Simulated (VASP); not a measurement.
# BN (P6_3/mmc) in VASP: a series of runs

BN is run at these levels: PBE+D3(BJ); tasks: relaxation of cell and atoms.

All numbers are computed with VASP 6.6.1; they aren't measurements. Logs are shortened: lines on timing, memory, paths and dates and some standing lists are left out, and cuts for length are marked.

**1. The cell of the first run**

The structure is hexagonal, space group P6_3/mmc (No. 194). The conventional cell has a = 2.468 Å, b = 2.468 Å, c = 5.167 Å, α = 90.00°, β = 90.00°, γ = 120.00°. B (site symmetry -6m2) has 3 N at 1.42 Å within 1.9 Å. Within 1.9 Å of N (site symmetry -6m2) lie 3 B at 1.42 Å.

**2. Relaxation of cell and atoms, PBE+D3(BJ), target pressure 25 GPa, at which the enthalpy is minimised**

INCAR

```
PREC = Accurate ; ENCUT = 600
EDIFF = 1E-7 ; ISMEAR = 0
SIGMA = 0.02 ; LREAL = F
LASPH = T ; NELM = 120
ALGO = Normal ; ISIF = 3
LWAVE = F ; LCHARG = F
GGA = PE ; IVDW = 12
IBRION = 2 ; NSW = 70
EDIFFG = -0.004 ; PSTRESS = 250.0
GGA_COMPAT = F ; NELMIN = 4
```

KPOINTS

```
Automatic mesh
0
Gamma
  24 24 10
```

POSCAR

```
BN
1.0
    2.4676836107      0.0000000000      0.0000000000
   -1.2338418053      2.1370766954      0.0000000000
    0.0000000000      0.0000000000      5.1674112580
B N
2 2
Direct
    0.3333333333      0.6666666667      0.2500000000
    0.6666666667      0.3333333333      0.7500000000
    0.3333333333      0.6666666667      0.7500000000
    0.6666666667      0.3333333333      0.2500000000
```

Potentials or basis: VASP PAW PBE potentials, release 64 (B, N).

Started as:

```bash
> cat potpaw_PBE.64/B/POTCAR potpaw_PBE.64/N/POTCAR > POTCAR
> mpirun -np 1 vasp_std > vasp.out
```

OUTCAR:

```text
PREC = Accurate
   ENCUT = 600
   EDIFF = 1E-7
   ISMEAR = 0
   LREAL = F
   LASPH = T
   NELM = 120
   ISIF = 3
   GGA = PE
   IVDW = 12
   IBRION = 2
   NSW = 70
   EDIFFG = -0.004
   PSTRESS = 250.0
   NELMIN = 4
 IVDW          = 12

 ion  position               nearest neighbor table
   1  0.333  0.667  0.250-   4 1.42   4 1.42   4 1.42
   2  0.667  0.333  0.750-   3 1.42   3 1.42   3 1.42
   3  0.333  0.667  0.750-   2 1.42   2 1.42   2 1.42
   4  0.667  0.333  0.250-   1 1.42   1 1.42   1 1.42

  LATTYP: Found a hexagonal cell.
 ALAT       =     2.4676836107
 C/A-ratio  =     2.0940331393

  Lattice vectors:

 A1 = (   2.4676836107,   0.0000000000,   0.0000000000)
 A2 = (  -1.2338418053,   2.1370766954,   0.0000000000)
 A3 = (   0.0000000000,   0.0000000000,   5.1674112580)

Analysis of symmetry for initial positions (statically):
=====================================================================
 Subroutine PRICEL returns:
 Original cell was already a primitive cell.

 Routine SETGRP: Setting up the symmetry group for a
 hexagonal supercell.

 Subroutine GETGRP returns: Found 24 space group operations
 (whereof 12 operations were pure point group operations)
 out of a pool of 24 trial point group operations.

The static configuration has the point symmetry D_3d.
 The point group associated with its full space group is D_6h.

Analysis of symmetry for dynamics (positions and initial velocities):
=====================================================================
 Subroutine PRICEL returns:
 Original cell was already a primitive cell.

 Routine SETGRP: Setting up the symmetry group for a
 hexagonal supercell.

 Subroutine GETGRP returns: Found 24 space group operations
 (whereof 12 operations were pure point group operations)
 out of a pool of 24 trial point group operations.

The dynamic configuration has the point symmetry D_3d.
 The point group associated with its full space group is D_6h.

 Subroutine INISYM returns: Found 24 space group operations
 (whereof 12 operations are pure point group operations),
 and found     1 'primitive' translations

----------------------------------------------------------------------------------------

                                     Primitive cell

  volume of cell :      27.2510

  direct lattice vectors                    reciprocal lattice vectors
     2.467683611  0.000000000  0.000000000     0.405238336  0.233964462  0.000000000
    -1.233841805  2.137076695  0.000000000     0.000000000  0.467928925  0.000000000
     0.000000000  0.000000000  5.167411258     0.000000000  0.000000000  0.193520498

  length of vectors
     2.467683611  2.467683611  5.167411258     0.467928925  0.467928925  0.193520498

  position of ions in fractional coordinates (direct lattice)
     0.333333333  0.666666667  0.250000000
     0.666666667  0.333333333  0.750000000
     0.333333333  0.666666667  0.750000000
     0.666666667  0.333333333  0.250000000

  ion indices of the primitive-cell ions
   primitive index   ion index
                 1           1
                 2           2
                 3           3
                 4           4

----------------------------------------------------------------------------------------

 KPOINTS: Automatic mesh

Automatic generation of k-mesh.
 Grid dimensions read from file:
 generate k-points for:   24   24   10

 Generating k-lattice:

  Cartesian coordinates                     Fractional coordinates (reciprocal lattice)
     0.016884931  0.009748519  0.000000000     0.041666667  0.000000000  0.000000000
     0.000000000  0.019497039  0.000000000     0.000000000  0.041666667  0.000000000
     0.000000000  0.000000000  0.019352050     0.000000000  0.000000000  0.100000000

  Length of vectors
     0.019497039  0.019497039  0.019352050

  Shift w.r.t. Gamma in fractional coordinates (k-lattice)
     0.000000000  0.000000000  0.000000000

 Subroutine IBZKPT returns following result:
 ===========================================

 Found    366 irreducible k-points:

 Following reciprocal coordinates:
            Coordinates               Weight
  0.000000  0.000000  0.000000      1.000000
  0.041667  0.000000  0.000000      6.000000
  0.083333 -0.000000  0.000000      6.000000
  0.125000 -0.000000  0.000000      6.000000
  0.166667 -0.000000  0.000000      6.000000
  0.208333 -0.000000  0.000000      6.000000
[... 16 lines left out ...]
  0.416667  0.041667  0.000000     12.000000
  0.458333  0.041667  0.000000     12.000000
 [... further k-points ...]
   k-points           NKPTS =    366   k-points in BZ     NKDIM =    366   number of bands    NBANDS=     12
   number of dos      NEDOS =    301   number of ions     NIONS =      4
   total plane-waves  NPLWV =  16800
   dimension x,y,z NGX =    20 NGY =   20 NGZ =   42
   dimension x,y,z NGXF=    40 NGYF=   40 NGZF=   84
   ions per type =               2   2
   NGX,Y,Z   is equivalent  to a cutoff of  13.47, 13.47, 13.51 a.u.
   NGXF,Y,Z  is equivalent  to a cutoff of  26.95, 26.95, 27.02 a.u.
 SYSTEM =  unknown system
   PREC   = accura    normal or accurate (medium, high low for compatibility)
   ISTART =      0    job   : 0-new  1-cont  2-samecut
   ICHARG =      2    charge: 1-file 2-atom 10-const
   ISPIN  =      1    spin polarized calculation?
   LNONCOLLINEAR =      F non collinear calculations
   LSORBIT =      F    spin-orbit coupling
   LASPH  =      T    aspherical Exc in radial PAW
   ENCUT  =  600.0 eV  44.10 Ry    6.64 a.u.   4.93  4.93 10.32*2*pi/ulx,y,z
   NELM   =    120;   NELMIN=  4; NELMDL= -5     # of ELM steps
   EDIFF  = 0.1E-06   stopping-criterion for ELM
   LREAL  =      F    real-space projection
   EDIFFG = -.4E-02   stopping-criterion for IOM
   NSW    =     70    number of steps for IOM
   IBRION =      2    ionic relax: 0-MD 1-quasi-New 2-CG
   NFREE  =      1    steps in history (QN), initial steepest desc. (CG)
   ISIF   =      3    stress and relaxation
   ISYM   =      2    0-nonsym 1-usesym 2-fastsym
   POTIM  = 0.5000    time-step for ionic-motion
   TEBEG  =    0.0;   TEEND  =   0.0 temperature during run
   PSTRESS=  250.0 pullay stress
   NELECT =      16.0000    total number of electrons
   NUPDOWN=      -1.0000    fix difference up-down
   EMIN   =  10.00;   EMAX   =-10.00  energy-range for DOS
   EFERMI =   0.00;   METHOD = LEGACY
   ISMEAR =     0;   SIGMA  =   0.02  broadening in eV -4-tet -1-fermi 0-gaus
   EFERMI_NEDOS =   21; number of points for ismear=-14 and -15
   IALGO  =     38    algorithm
   IMIX   =      4    mixing-type and parameters
     AMIX     =   0.40;   BMIX     =  1.00
     AMIX_MAG =   1.60;   BMIX_MAG =  1.00
  volume/ion in A,a.u.               =       6.81        45.97
  Fermi-wavevector in a.u.,A,eV,Ry     =   1.370842  2.590515 25.568161  1.879207
  Thomas-Fermi vector in A             =   2.496592
   LORBIT       =      0    0 simple, 1 ext, 2 COOP (PROOUT), +10 PAW based schemes
   GGA     = PE    functional components
   LHFCALC =     F    Hartree Fock is set to
   AEXX    =    0.0000 exact exchange contribution
   IVDW    =    12    specifies the selected vdW correction
   LEPSILON=     F    determine dielectric tensor
   LRPA    =     F    only Hartree local field effects (RPA)
 conjugate gradient relaxation of ions
 non-spin polarized calculation
 Gauss-broadening in eV      SIGMA  =   0.02
  energy-cutoff  :      600.00
  volume of cell :       27.25
 maximum number of plane-waves:       932
 NGX is ok and might be reduce to    20

--------------------------------------- Ionic step        1  -------------------------------------------

 number of electron      15.9999998 magnetization

 Free energy of the ion-electron system (eV)
  ---------------------------------------------------
  ext. energy  EPLUGINS =         0.00000000
  ---------------------------------------------------
  free energy    TOTEN  =       -34.48251203 eV

  energy without entropy =      -34.48251203  energy(sigma->0) =      -34.48251203

------------------------ aborting loop because EDIFF is reached ----------------------------------------

 Edisp (eV)   -0.77087

 E8    (eV) :    -0.2297

  FORCE on cell =-STRESS in cart. coord.  units (eV):
  Direction    XX          YY          ZZ          XY          YZ          ZX
  --------------------------------------------------------------------------------------
  -------------------------------------------------------------------------------------
  Total       4.25513     4.25513     4.20163     0.00000     0.00000     0.00000
  in kB     250.17343   250.17343   247.02750     0.00000     0.00000     0.00000
  external pressure =       -0.88 kB  Pullay stress =      250.00 kB
[... 69 lines left out ...]
  enthalpy is  TOTEN    =       -31.0012263574 eV   P V=        4.2498934187

--------------------------------------- Ionic step        3  -------------------------------------------

 number of electron      15.9999998 magnetization

 Free energy of the ion-electron system (eV)
  ---------------------------------------------------
  ext. energy  EPLUGINS =         0.00000000
  ---------------------------------------------------
  free energy    TOTEN  =       -34.47609432 eV

  energy without entropy =      -34.47609432  energy(sigma->0) =      -34.47609432

 E-fermi :   5.3394     XC(G=0): -11.8194

 val. band max:        5.2433322337   @ k =   0.2500   0.2500   0.0000
 cond. band min:       9.0993580836   @ k =   0.5000  -0.0000   0.3000
 fundamental gap:      3.8560258499
 Fermi energy:         5.3394257032

 k-point     1 :       0.0000    0.0000    0.0000
  band No.  band energies     occupation
      1     -13.8740      2.00000
      2     -12.3366      2.00000
      3      -3.1639      2.00000
      4       2.9166      2.00000
      5       3.4346      2.00000
      6       3.4346      2.00000
      7       3.7630      2.00000
      8       3.7630      2.00000
      9      12.9271      0.00000
     10      16.4056      0.00000
     11      16.4056      0.00000
     12      17.1243      0.00000
[... 331 lines left out ...]
 k-point    24 :       0.4583    0.0417    0.0000
  band No.  band energies     occupation
      1     -10.1609      2.00000
      2      -9.7121      2.00000
      3      -4.2952      2.00000
      4      -3.9567      2.00000
      5       0.3193      2.00000
      6       0.8200      2.00000
      7       1.9895      2.00000
      8       4.8199      2.00000
      9       9.4952      0.00000
     10      12.6005      0.00000
     11      14.8021      0.00000
     12      15.6346      0.00000

 [... further k-points ...]

------------------------ aborting loop because EDIFF is reached ----------------------------------------

 Edisp (eV)   -0.77187

 E8    (eV) :    -0.2300

  FORCE on cell =-STRESS in cart. coord.  units (eV):
  Direction    XX          YY          ZZ          XY          YZ          ZX
  --------------------------------------------------------------------------------------
  -------------------------------------------------------------------------------------
  Total       4.24247     4.24247     4.24354     0.00000    -0.00000     0.00000
  in kB     249.74906   249.74906   249.81222     0.00000    -0.00000     0.00000
  external pressure =       -0.23 kB  Pullay stress =      250.00 kB
[... 19 lines left out ...]
  FREE ENERGIE OF THE ION-ELECTRON SYSTEM (eV)
  ---------------------------------------------------
  free  energy   TOTEN  =       -35.2479692057 eV

  energy  without entropy=      -35.2479692057  energy(sigma->0) =      -35.24796921

  enthalpy is  TOTEN    =       -31.0012405831 eV   P V=        4.2467286226

 reached required accuracy - stopping structural energy minimisation
```

Wall time 4.1 min (1 thread of Oxide Virtual Turin-like, shared host); peak memory 0.23 GiB.

What came out:

```yaml
Free_energy: -35.2480 eV
Relaxed_volume: 6.80 Å³/atom
Relaxed_cell: a = 2.468 Å, b = 2.468 Å, c = 5.160 Å, α = 90.00°, β = 90.00°, γ = 120.00°
Space_group_after_relaxing_to_0.1_Å: P6_3/mmc (No. 194)
Energy_change_on_relaxing_the_run_minimises_the_enthalpy: +1.4 meV/atom
Ionic_steps: 3
Pressure_after_relaxing: 25.0 GPa
Band_gap_on_the_k_mesh: 3.86 eV (least direct gap 4.39 eV)
Dispersion_energy_per_atom: -0.193 eV
```

Step by step:
```
step  energy change (eV)  largest force (eV/Å)  pressure (GPa)  volume (Å³)
   1              0.0000                0.0000           24.91        27.25
   2              0.0023                0.0000           24.95        27.24
   3              0.0054                0.0000           24.98        27.22
```

Final structure:
```cif
data_structure
_symmetry_space_group_name_H-M 'P 1'
_symmetry_Int_Tables_number 1
_cell_length_a 2.4679
_cell_length_b 2.4679
_cell_length_c 5.1599
_cell_angle_alpha 90.000
_cell_angle_beta 90.000
_cell_angle_gamma 120.000
_cell_volume 27.22
loop_
_atom_site_label
_atom_site_type_symbol
_atom_site_fract_x
_atom_site_fract_y
_atom_site_fract_z
_atom_site_occupancy
B1 B 0.33333 0.66667 0.25000 1
B2 B 0.66667 0.33333 0.75000 1
N1 N 0.33333 0.66667 0.75000 1
N2 N 0.66667 0.33333 0.25000 1
```

Caveat: the cell is relaxed towards a set pressure, so the run minimises the enthalpy, not the energy. A k mesh can miss the band edges.

**3. Relaxation of cell and atoms, PBE+D3(BJ), target pressure 18.75 GPa, at which the enthalpy is minimised**

This run uses another cell than the first one, of 7.09 Å³/atom.

INCAR

```
SYSTEM = BN
PREC     = Accurate       ! precision mode
ENCUT    = 600            ! plane-wave cutoff, eV
EDIFF    = 1E-7           ! SCF threshold, eV
ISMEAR   = 0              ! smearing method
SIGMA    = 0.02           ! smearing width, eV
LREAL    = .FALSE.        ! projectors in reciprocal space
LASPH    = .TRUE.         ! aspherical terms in the spheres
NELM     = 120            ! most SCF steps
ALGO     = Normal         ! electronic algorithm
ISIF     = 3              ! what is computed and relaxed
LWAVE    = .FALSE.        ! write WAVECAR
LCHARG   = .FALSE.        ! write CHGCAR
GGA      = PE             ! functional
IVDW     = 12             ! dispersion correction
IBRION   = 2              ! ionic algorithm
NSW      = 70             ! ionic steps
EDIFFG   = -0.004         ! ionic threshold
PSTRESS  = 187.5        
GGA_COMPAT= .FALSE.      
NELMIN   = 4
```

KPOINTS

```
Automatic mesh
0
G
  24 24 10
  0 0 0
```

POSCAR

```
BN
1.0
    2.4751096919      0.0000000000      0.0000000000
   -1.2375548459      2.1435078704      0.0000000000
    0.0000000000      0.0000000000      5.3424510287
B N
2 2
Direct
    0.3333333333      0.6666666667      0.2500000000
    0.6666666667      0.3333333333      0.7500000000
    0.3333333333      0.6666666667      0.7500000000
    0.6666666667      0.3333333333      0.2500000000
```

Potentials or basis: VASP PAW PBE potentials, release 64 (B, N).

Started as:

```bash
> cat potpaw_PBE.64/B/POTCAR potpaw_PBE.64/N/POTCAR > POTCAR
> mpirun -np 1 vasp_std > vasp.out
```

Run time: 6.3 min. Hardware: 1 thread of Oxide Virtual Turin-like, shared host; peak memory 0.24 GiB.

It converged, with:

```yaml
Free_energy: -35.3961 eV
Relaxed_volume: 7.07 Å³/atom
Relaxed_cell: a = 2.475 Å, b = 2.475 Å, c = 5.331 Å, α = 90.00°, β = 90.00°, γ = 120.00°
Space_group_after_relaxing_to_0.1_Å: P6_3/mmc (No. 194)
Energy_change_on_relaxing_the_run_minimises_the_enthalpy: +1.6 meV/atom
Ionic_steps: 5
Pressure_after_relaxing: 18.8 GPa
Band_gap_on_the_k_mesh: 3.91 eV (least direct gap 4.34 eV)
Dispersion_energy_per_atom: -0.186 eV
```

Step by step:
```tsv
step	energy change (eV)	largest force (eV/Å)	pressure (GPa)	volume (Å³)
1	0.0000	0.0000	18.64	28.34
2	0.0024	0.0000	18.70	28.32
3	0.0068	0.0000	18.82	28.29
4	0.0054	0.0000	18.52	28.30
5	0.0065	0.0000	18.75	28.29
```

Final structure:
```xyz
4
Lattice="2.4752 0.0000 0.0000 -1.2376 2.1436 0.0000 0.0000 0.0000 5.3314" Properties=species:S:1:pos:R:3 pbc="T T T"
B     0.0000    1.4291    1.3328
B     1.2376    0.7145    3.9985
N     0.0000    1.4291    3.9985
N     1.2376    0.7145    1.3328
```

Levels at points of the mesh, in eV from the valence-band top:
```tsv
k point	band 5	band 6	band 7	band 8	band 9	band 10	band 11	band 12
(0.00, 0.00, 0.00)	-1.70	-1.70	-1.44	-1.44	7.23	11.25	11.25	11.84
(0.50, 0.00, 0.00)	-4.67	-4.28	-2.89	-0.36	4.11	7.01	9.52	10.09
(0.00, 0.00, 0.50)	-1.57	-1.57	-1.57	-1.57	10.63	10.63	11.53	11.53
(0.50, 0.00, 0.50)	-4.48	-4.48	-1.27	-1.27	4.51	4.51	10.09	10.09
```

Caveat: the cell is relaxed towards a set pressure, so the run minimises the enthalpy, not the energy. A k mesh can miss the band edges.
